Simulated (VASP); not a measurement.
Crystal: Ni3Ge.

```
Ni Ge
1.0
     3.49213    0.03304    0.01335
     0.03304    3.51891   -0.03450
     0.01335   -0.03450    3.51994
Ni Ge
3 1
Direct
  0.47395 0.02326 0.51244
  0.97756 0.46256 0.49582
  0.46633 0.50021 0.96366
  0.99678 0.02759 0.99531
```

Base run:

| Quantity | Value |
| --- | --- |
| Program | VASP 6.6.1 |
| Functional | PBEsol |
| Potentials or basis | VASP PAW PBE potentials, release 64 (Ni, Ge_d) |
| Cutoff | 520 eV |
| k mesh | 6 × 6 × 6 |
| Occupations | gaussian, width 0.1 eV |
| Spin | no spin polarisation |

Its results: band gap on the k mesh zero (band 22 reaches 10.46 eV, above the bottom of band 23 at 10.24 eV); pressure 9.6 GPa; largest force 2.469 eV/Å.

The run is repeated on the same cell with these changes: k mesh from 6 × 6 × 6 to 2 × 2 × 2; further incar settings from ALGO = Fast; EDIFF = 1e-07; NBANDS = 30 to ALGO = Fast; EDIFF = 1e-06; NBANDS = 30. What comes out?

Band gap on the k mesh zero (band 22 reaches 10.17 eV, above the bottom of band 23 at 9.98 eV); pressure 6.6 GPa; largest force 2.636 eV/Å.

Caveats: some runs use coarse meshes; the PAW data sets were made with another functional, which shifts forces and pressure a little.

Of two timed runs behind this (PBEsol single point; inputs of 4 atoms), the shorter took 25 s of wall time and the longer 4.4 min, on one MPI rank of Intel Xeon Platinum 8175M (Skylake/Cascade Lake). Launch command: `mpirun -np 1 vasp_std > vasp.out`. The hosts were shared with other jobs, which can slow a run.
